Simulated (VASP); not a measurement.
# Rh (I4/mmm) in VASP: notebook

The runs below take Rh through single point, with PBE.

Everything below comes from runs of VASP 6.6.1. Logs are shortened: lines on timing, memory, paths and dates and some standing lists are left out, and cuts for length are marked.

## (1) The cell of the first run

It takes space group I4/mmm (No. 139, tetragonal). The conventional cell has a = 2.654 Å, b = 2.654 Å, c = 3.876 Å, α = 90.00°, β = 90.00°, γ = 90.00°. Rh (site symmetry 4/mmm) has 12 Rh at 2.65 to 2.70 Å within 3.5 Å.

## (2) Single point, PBE (biaxial strain in the a-b plane: -2.0 %)

File INCAR:

```
  PREC = Accurate
  ENCUT = 520
  EDIFF = 1E-6
  ISMEAR = 0
  SIGMA = 0.1
  LREAL = False
  LASPH = True
  NELM = 80
  ALGO = Fast
  ISIF = 2
  LWAVE = False
  LCHARG = True
  GGA = PE
  LELF = True
  LVHAR = True
  NBANDS = 22
```

File KPOINTS:

```
regular mesh
0
Gamma
  20 20 14
```

File POSCAR:

```
Rh
1.0
    1.8766695693      1.8766695693      0.0000000000
   -1.8766695693      1.8766695693      0.0000000000
    0.0000000000      0.0000000000      3.8758971514
Rh
2
Direct
    0.0000000000      0.0000000000      0.0000000000
    0.5000000000      0.5000000000      0.5000000000
```

Potentials or basis: VASP PAW PBE potentials, release 64 (Rh_pv).

The run is started by

```
cat potpaw_PBE.64/Rh_pv/POTCAR > POTCAR
mpirun -np 1 vasp_std > vasp.out
```

OUTCAR:

```text
PREC = Accurate
   ENCUT = 520
   EDIFF = 1E-6
   ISMEAR = 0
   LREAL = False
   LASPH = True
   NELM = 80
   ISIF = 2
   GGA = PE

 ion  position               nearest neighbor table
   1  0.000  0.000  0.000-   2 2.70   2 2.70   2 2.70   2 2.70   2 2.70   2 2.70   2 2.70   2 2.70

   2  0.500  0.500  0.500-   1 2.70   1 2.70   1 2.70   1 2.70   1 2.70   1 2.70   1 2.70   1 2.70

  LATTYP: Found a simple tetragonal cell.
 ALAT       =     2.6540115570
 C/A-ratio  =     1.4603919645

  Lattice vectors:

 A1 = (   1.8766695693,   1.8766695693,   0.0000000000)
 A2 = (  -1.8766695693,   1.8766695693,   0.0000000000)
 A3 = (   0.0000000000,   0.0000000000,   3.8758971514)

Analysis of symmetry for initial positions (statically):
=====================================================================
 Subroutine PRICEL returns following result:

  LATTYP: Found a body centered tetragonal cell.
 ALAT       =     2.6540115570
 C/A-ratio  =     1.4603919645

  Lattice vectors:

 A1 = (   1.8766695693,   0.0000000000,  -1.9379485757)
 A2 = (  -1.8766695693,   0.0000000000,  -1.9379485757)
 A3 = (   0.0000000000,   1.8766695693,   1.9379485757)

   2 primitive cells build up your supercell.

 Routine SETGRP: Setting up the symmetry group for a
 simple tetragonal supercell.

 Subroutine GETGRP returns: Found 16 space group operations
 (whereof 16 operations were pure point group operations)
 out of a pool of 16 trial point group operations.

The static configuration has the point symmetry D_4h.

Analysis of symmetry for dynamics (positions and initial velocities):
=====================================================================
 Subroutine PRICEL returns following result:

  LATTYP: Found a body centered tetragonal cell.
 ALAT       =     2.6540115570
 C/A-ratio  =     1.4603919645

  Lattice vectors:

 A1 = (   1.8766695693,   0.0000000000,  -1.9379485757)
 A2 = (  -1.8766695693,   0.0000000000,  -1.9379485757)
 A3 = (   0.0000000000,   1.8766695693,   1.9379485757)

   2 primitive cells build up your supercell.

 Routine SETGRP: Setting up the symmetry group for a
 simple tetragonal supercell.

 Subroutine GETGRP returns: Found 16 space group operations
 (whereof 16 operations were pure point group operations)
[... 88 lines left out ...]
   NGX,Y,Z   is equivalent  to a cutoff of  12.53, 12.53, 12.87 a.u.
   NGXF,Y,Z  is equivalent  to a cutoff of  25.06, 25.06, 25.74 a.u.
 SYSTEM =  unknown system
   PREC   = accura    normal or accurate (medium, high low for compatibility)
   ISTART =      0    job   : 0-new  1-cont  2-samecut
   ICHARG =      2    charge: 1-file 2-atom 10-const
   ISPIN  =      1    spin polarized calculation?
   LNONCOLLINEAR =      F non collinear calculations
   LSORBIT =      F    spin-orbit coupling
   LASPH  =      T    aspherical Exc in radial PAW
   ENCUT  =  520.0 eV  38.22 Ry    6.18 a.u.   4.93  4.93  7.21*2*pi/ulx,y,z
   NELM   =     80;   NELMIN=  2; NELMDL= -5     # of ELM steps
   EDIFF  = 0.1E-05   stopping-criterion for ELM
   LREAL  =      F    real-space projection
   EDIFFG = 0.1E-04   stopping-criterion for IOM
   NSW    =      0    number of steps for IOM
   IBRION =     -1    ionic relax: 0-MD 1-quasi-New 2-CG
   NFREE  =      0    steps in history (QN), initial steepest desc. (CG)
   ISIF   =      2    stress and relaxation
   ISYM   =      2    0-nonsym 1-usesym 2-fastsym
   POTIM  = 0.5000    time-step for ionic-motion
   TEBEG  =    0.0;   TEEND  =   0.0 temperature during run
   PSTRESS=    0.0 pullay stress
   NELECT =      30.0000    total number of electrons
   NUPDOWN=      -1.0000    fix difference up-down
   EMIN   =  10.00;   EMAX   =-10.00  energy-range for DOS
   EFERMI =   0.00;   METHOD = LEGACY
   ISMEAR =     0;   SIGMA  =   0.10  broadening in eV -4-tet -1-fermi 0-gaus
   EFERMI_NEDOS =   21; number of points for ismear=-14 and -15
   IALGO  =     68    algorithm
   IMIX   =      4    mixing-type and parameters
     AMIX     =   0.40;   BMIX     =  1.00
     AMIX_MAG =   1.60;   BMIX_MAG =  1.00
  volume/ion in A,a.u.               =      13.65        92.12
  Fermi-wavevector in a.u.,A,eV,Ry     =   1.689362  3.192431 38.830248  2.853943
  Thomas-Fermi vector in A             =   2.771502
   LORBIT       =      0    0 simple, 1 ext, 2 COOP (PROOUT), +10 PAW based schemes
   GGA     = PE    functional components
   LHFCALC =     F    Hartree Fock is set to
   AEXX    =    0.0000 exact exchange contribution
   IVDW    =     0    specifies the selected vdW correction
   LEPSILON=     F    determine dielectric tensor
   LRPA    =     F    only Hartree local field effects (RPA)
 non-spin polarized calculation
 RMM-DIIS sequential band-by-band and
 Gauss-broadening in eV      SIGMA  =   0.10
  energy-cutoff  :      520.00
  volume of cell :       27.30
 maximum number of plane-waves:       760
 NGX is ok and might be reduce to    20

 number of electron      29.9999991 magnetization

 Free energy of the ion-electron system (eV)
  ---------------------------------------------------
  ext. energy  EPLUGINS =         0.00000000
  ---------------------------------------------------
  free energy    TOTEN  =       -14.49015297 eV

  energy without entropy =      -14.47794907  energy(sigma->0) =      -14.48405102

 E-fermi :  12.0322     XC(G=0): -14.0776

 val. band max:       12.0301896546   @ k =   0.3500   0.2500   0.2143
 cond. band min:      12.0334016611   @ k =   0.1000   0.0500   0.3571
 fundamental gap:      0.0032120064
 Fermi energy:        12.0322493825

 k-point     1 :       0.0000    0.0000    0.0000
  band No.  band energies     occupation
      1     -35.0611      2.00000
      2     -34.5956      2.00000
      3     -34.5956      2.00000
      4     -34.3664      2.00000
      5     -34.3474      2.00000
      6     -34.3474      2.00000
[... 589 lines left out ...]
     21      26.5821      0.00000
     22      29.7521      0.00000

 [... further k-points ...]
[... 5 lines left out ...]
  --------------------------------------------------------------------------------------
  -------------------------------------------------------------------------------------
  Total        1.8323721      1.8323721      0.4553436      0.0000000      0.0000000     -0.0000000
  in kB      107.5341446    107.5341446     26.7221844      0.0000000      0.0000000     -0.0000000
  external PRESSURE =      80.5968246 kB  Pullay stress =       0.0000000 kB

 VOLUME and BASIS-vectors are now :
 -----------------------------------------------------------------------------
  energy-cutoff  :      520.00
  volume of cell :       27.30
      direct lattice vectors                 reciprocal lattice vectors
     1.876669569  1.876669569  0.000000000     0.266429428  0.266429428  0.000000000
    -1.876669569  1.876669569  0.000000000    -0.266429428  0.266429428  0.000000000
     0.000000000  0.000000000  3.875897151     0.000000000  0.000000000  0.258004782

 POSITION                                       TOTAL-FORCE (eV/Angst)
 -----------------------------------------------------------------------------------
      0.00000      0.00000      0.00000        -0.000000      0.000000     -0.000000
      0.00000      1.87667      1.93795         0.000000     -0.000000      0.000000
 -----------------------------------------------------------------------------------
    total drift:                               -0.000000      0.000000      0.000000

  FREE ENERGIE OF THE ION-ELECTRON SYSTEM (eV)
  ---------------------------------------------------
  free  energy   TOTEN  =       -14.4901529714 eV

  energy  without entropy=      -14.4779490744  energy(sigma->0) =      -14.48405102
```

Run time: 4.1 min. Hardware: 1 thread of Oxide Virtual Turin-like, shared host; peak memory 0.3 GiB.

Results:

* Free energy: -14.4902 eV
* Pressure: 8.1 GPa
* Band gap on the k mesh: zero (bands 15 and 16 overlap by 2.57 eV)

Caveat: the cell differs from its parent crystal (biaxial strain in the a-b plane: -2.0 %); the stress differs along the axes, from 3 to 11 GPa.

## (3) Single point, PBE (biaxial strain in the a-b plane: -2.0 %, then relaxed in part)

File INCAR:

```
PREC = Accurate ; ENCUT = 520
EDIFF = 1E-7 ; ISMEAR = 0
SIGMA = 0.1 ; LREAL = F
LASPH = T ; NELM = 80
ALGO = Fast ; ISIF = 2
LWAVE = F ; LCHARG = F
GGA = PE ; NBANDS = 22
```

File KPOINTS:

```
Automatic mesh
0
Gamma
  20 20 14
```

Edit POSCAR of step 2 so:

```diff
@@ -4,3 +4,3 @@
    -1.8766695693      1.8766695693      0.0000000000
-    0.0000000000      0.0000000000      3.8758971514
+    0.0000000000      0.0000000000      3.8993579769
 Rh
```

Potentials or basis: VASP PAW PBE potentials, release 64 (Rh_pv).

The run is started by

```
cat potpaw_PBE.64/Rh_pv/POTCAR > POTCAR
mpirun -np 1 vasp_std > vasp.out
```

Run time: 5.4 min. Hardware: 1 thread of Oxide Virtual Turin-like, shared host; peak memory 0.3 GiB.

Results (log left out):

| Property | Result |
| --- | --- |
| Free energy | -14.4917 eV |
| Pressure | 6.4 GPa |
| Band gap on the k mesh | zero (bands 15 and 16 overlap by 2.57 eV) |

Stress tensor (GPa, compression positive):
```
9.60 0.00 0.00
0.00 9.60 0.00
0.00 0.00 0.08
```

Levels at points of the mesh, in eV from the Fermi level:
```csv
k point,band 13,band 14,band 15,band 16,band 17,band 18
"(0.00, 0.00, 0.00)",-1.25,-0.74,0.58,0.97,0.97,2.74
"(0.50, 0.00, 0.00)",-1.83,-1.83,-0.99,-0.99,3.27,3.27
"(0.50, 0.50, 0.00)",0.81,0.81,1.19,1.19,3.55,3.55
"(0.00, 0.00, 0.50)",-1.35,-1.35,-1.35,-1.35,-0.11,-0.11
"(0.50, 0.00, 0.50)",0.48,0.48,0.67,0.67,0.74,0.74
"(0.50, 0.50, 0.50)",-1.25,-1.25,1.19,1.19,9.63,9.63
```

Caveat: the cell differs from its parent crystal (biaxial strain in the a-b plane: -2.0 %, then relaxed in part); the stress differs along the axes, from 0 to 10 GPa.

## (4) Single point, PBE (biaxial strain in the a-b plane: -1.0 %)

File INCAR:

```
SYSTEM = Rh
PREC = Accurate
ENCUT = 520
EDIFF = 1E-6
ISMEAR = 0
SIGMA = 0.1
LREAL = .FALSE.
LASPH = .TRUE.
NELM = 60
ALGO = Fast
ISIF = 2
LWAVE = .FALSE.
LCHARG = .TRUE.
GGA = PE
LELF = .TRUE.
LVHAR = .TRUE.
NBANDS = 22
```

File KPOINTS:

```
Automatic mesh
0
G
  20 20 14
  0 0 0
```

File POSCAR:

```
Rh
1.0
    1.8958192588      1.8958192588      0.0000000000
   -1.8958192588      1.8958192588      0.0000000000
    0.0000000000      0.0000000000      3.8529175240
Rh
2
Direct
    0.0000000000      0.0000000000      0.0000000000
    0.5000000000      0.5000000000      0.5000000000
```

Potentials or basis: VASP PAW PBE potentials, release 64 (Rh_pv).

The run is started by

```
cat potpaw_PBE.64/Rh_pv/POTCAR > POTCAR
mpirun -np 1 vasp_std > vasp.out
```

OUTCAR:

```text
SYSTEM = Rh
   PREC = Accurate
   ENCUT = 520
   EDIFF = 1E-6
   ISMEAR = 0
   LREAL = .FALSE.
   LASPH = .TRUE.
   NELM = 60
   ISIF = 2
   GGA = PE

 ion  position               nearest neighbor table
   1  0.000  0.000  0.000-   2 2.70   2 2.70   2 2.70   2 2.70   2 2.70   2 2.70   2 2.70   2 2.70

   2  0.500  0.500  0.500-   1 2.70   1 2.70   1 2.70   1 2.70   1 2.70   1 2.70   1 2.70   1 2.70

  LATTYP: Found a simple tetragonal cell.
 ALAT       =     2.6810933076
 C/A-ratio  =     1.4370695392

  Lattice vectors:

 A1 = (   1.8958192588,   1.8958192588,   0.0000000000)
 A2 = (  -1.8958192588,   1.8958192588,   0.0000000000)
 A3 = (   0.0000000000,   0.0000000000,   3.8529175240)

Analysis of symmetry for initial positions (statically):
=====================================================================
 Subroutine PRICEL returns following result:

  LATTYP: Found a body centered tetragonal cell.
 ALAT       =     2.6810933076
 C/A-ratio  =     1.4370695392

  Lattice vectors:

 A1 = (   1.8958192588,   0.0000000000,  -1.9264587620)
 A2 = (  -1.8958192588,   0.0000000000,  -1.9264587620)
 A3 = (   0.0000000000,   1.8958192588,   1.9264587620)

   2 primitive cells build up your supercell.

 Routine SETGRP: Setting up the symmetry group for a
 simple tetragonal supercell.

 Subroutine GETGRP returns: Found 16 space group operations
 (whereof 16 operations were pure point group operations)
 out of a pool of 16 trial point group operations.

The static configuration has the point symmetry D_4h.

Analysis of symmetry for dynamics (positions and initial velocities):
=====================================================================
 Subroutine PRICEL returns following result:

  LATTYP: Found a body centered tetragonal cell.
 ALAT       =     2.6810933076
 C/A-ratio  =     1.4370695392

  Lattice vectors:
[... 120 lines left out ...]
   POTIM  = 0.5000    time-step for ionic-motion
   TEBEG  =    0.0;   TEEND  =   0.0 temperature during run
   PSTRESS=    0.0 pullay stress
   NELECT =      30.0000    total number of electrons
   NUPDOWN=      -1.0000    fix difference up-down
   EMIN   =  10.00;   EMAX   =-10.00  energy-range for DOS
   EFERMI =   0.00;   METHOD = LEGACY
   ISMEAR =     0;   SIGMA  =   0.10  broadening in eV -4-tet -1-fermi 0-gaus
   EFERMI_NEDOS =   21; number of points for ismear=-14 and -15
   IALGO  =     68    algorithm
   IMIX   =      4    mixing-type and parameters
     AMIX     =   0.40;   BMIX     =  1.00
     AMIX_MAG =   1.60;   BMIX_MAG =  1.00
  volume/ion in A,a.u.               =      13.85        93.45
  Fermi-wavevector in a.u.,A,eV,Ry     =   1.681296  3.177188 38.460332  2.826755
  Thomas-Fermi vector in A             =   2.764878
   LORBIT       =      0    0 simple, 1 ext, 2 COOP (PROOUT), +10 PAW based schemes
   GGA     = PE    functional components
   LHFCALC =     F    Hartree Fock is set to
   AEXX    =    0.0000 exact exchange contribution
   IVDW    =     0    specifies the selected vdW correction
   LEPSILON=     F    determine dielectric tensor
   LRPA    =     F    only Hartree local field effects (RPA)
 non-spin polarized calculation
 RMM-DIIS sequential band-by-band and
 Gauss-broadening in eV      SIGMA  =   0.10
  energy-cutoff  :      520.00
  volume of cell :       27.70
 maximum number of plane-waves:       764
 NGX is ok and might be reduce to    20

 number of electron      30.0000005 magnetization

 Free energy of the ion-electron system (eV)
  ---------------------------------------------------
  ext. energy  EPLUGINS =         0.00000000
  ---------------------------------------------------
  free energy    TOTEN  =       -14.51583922 eV

  energy without entropy =      -14.50321043  energy(sigma->0) =      -14.50952483

 E-fermi :  11.7693     XC(G=0): -13.9852

 val. band max:       11.7678888527   @ k =   0.5000   0.4000   0.0714
 cond. band min:      11.7742698077   @ k =   0.1000   0.1000   0.2143
 fundamental gap:      0.0063809549
 Fermi energy:        11.7692803413

 k-point     1 :       0.0000    0.0000    0.0000
  band No.  band energies     occupation
      1     -35.2669      2.00000
      2     -34.8407      2.00000
      3     -34.8407      2.00000
      4     -34.5998      2.00000
      5     -34.5914      2.00000
      6     -34.5914      2.00000
[... 589 lines left out ...]
     21      26.0254      0.00000
     22      29.4310      0.00000

 [... further k-points ...]
[... 5 lines left out ...]
  --------------------------------------------------------------------------------------
  -------------------------------------------------------------------------------------
  Total        0.8743569      0.8743569      0.2329283      0.0000000     -0.0000000      0.0000000
  in kB       50.5808067     50.5808067     13.4747076      0.0000000     -0.0000000      0.0000000
  external PRESSURE =      38.2121070 kB  Pullay stress =       0.0000000 kB

 VOLUME and BASIS-vectors are now :
 -----------------------------------------------------------------------------
  energy-cutoff  :      520.00
  volume of cell :       27.70
      direct lattice vectors                 reciprocal lattice vectors
     1.895819259  1.895819259  0.000000000     0.263738222  0.263738222  0.000000000
    -1.895819259  1.895819259  0.000000000    -0.263738222  0.263738222  0.000000000
     0.000000000  0.000000000  3.852917524     0.000000000  0.000000000  0.259543578

 POSITION                                       TOTAL-FORCE (eV/Angst)
 -----------------------------------------------------------------------------------
      0.00000      0.00000      0.00000         0.000000     -0.000000      0.000000
      0.00000      1.89582      1.92646        -0.000000      0.000000      0.000000
 -----------------------------------------------------------------------------------
    total drift:                               -0.000000      0.000000      0.000000

  FREE ENERGIE OF THE ION-ELECTRON SYSTEM (eV)
  ---------------------------------------------------
  free  energy   TOTEN  =       -14.5158392206 eV

  energy  without entropy=      -14.5032104310  energy(sigma->0) =      -14.50952483
```

OSZICAR:

```text
N       E                     dE             d eps       ncg     rms          rms(c)
DAV:   1     0.327799881166E+03    0.32780E+03   -0.18355E+04 23256   0.156E+03
DAV:   2    -0.816909515291E+01   -0.33597E+03   -0.32423E+03 24240   0.474E+02
DAV:   3    -0.154630972787E+02   -0.72940E+01   -0.72543E+01 27264   0.785E+01
DAV:   4    -0.155156349520E+02   -0.52538E-01   -0.52532E-01 25714   0.676E+00
DAV:   5    -0.155165679892E+02   -0.93304E-03   -0.93303E-03 27332   0.911E-01    0.141E+01
RMM:   6    -0.145508549380E+02    0.96571E+00   -0.21576E+00 23754   0.125E+01    0.496E+00
RMM:   7    -0.145219721468E+02    0.28883E-01   -0.10545E-01 24246   0.262E+00    0.217E+00
RMM:   8    -0.145170541678E+02    0.49180E-02   -0.22218E-02 24978   0.143E+00    0.463E-01
RMM:   9    -0.145158559983E+02    0.11982E-02   -0.25015E-03 26605   0.464E-01    0.583E-02
RMM:  10    -0.145158400798E+02    0.15918E-04   -0.28580E-04 26623   0.177E-01    0.222E-02
RMM:  11    -0.145158393365E+02    0.74332E-06   -0.41359E-05 27685   0.769E-02    0.535E-03
RMM:  12    -0.145158383366E+02    0.99992E-06   -0.13476E-05 27641   0.417E-02    0.326E-03
RMM:  13    -0.145158392206E+02   -0.88397E-06   -0.40003E-06 20236   0.232E-02
   1 F= -.14515839E+02 E0= -.14509525E+02  d E =-.126288E-01
```

stdout:

```text
POSCAR found type information on POSCAR Rh
 POSCAR found :  1 types and       2 ions
 scaLAPACK will be used
 LDA part: xc-table for (Slater+PW92), standard interpolation
 POSCAR, INCAR and KPOINTS ok, starting setup
 FFT: planning ... GRIDC
 FFT: planning ... GRID_SOFT
 FFT: planning ... GRID
 WAVECAR not read
 entering main loop
```

It took 3.3 min on 1 thread of Oxide Virtual Turin-like, shared host; peak memory 0.3 GiB.

Results:

```
Free energy            : -14.5158 eV
Pressure               : 3.8 GPa
Band gap on the k mesh : zero (bands 15 and 16 overlap by 2.45 eV)
```

Caveat: the cell differs from its parent crystal (biaxial strain in the a-b plane: -1.0 %); the cell stands under pressure.

## (5) Summary

```tsv
cell	further INCAR settings	gap on the mesh (eV)	pressure (GPa)
a = 2.654, b = 2.654, c = 3.876 Å, 2 atoms	ALGO = Fast; EDIFF = 1e-06; NBANDS = 22	none	8.1
a = 2.654, b = 2.654, c = 3.899 Å, 2 atoms	ALGO = Fast; EDIFF = 1e-07; NBANDS = 22	none	6.4
a = 2.681, b = 2.681, c = 3.853 Å, 2 atoms	ALGO = Fast; EDIFF = 1e-06; NBANDS = 22	none	3.8
```

Alike in all rows: task single point; level PBE; potentials or basis VASP PAW PBE potentials, release 64 (Rh_pv); no spin polarisation; k mesh 20 × 20 × 14; cutoff (eV) 520; smearing gaussian 0.1 eV.

Caveats: the stress differs along the axes, from 3 to 11 GPa (at least some runs); the stress differs along the axes, from 0 to 10 GPa (at least some runs); the cell stands under pressure (at least some runs).

Absolute energies hang on the potentials; compare differences alone.
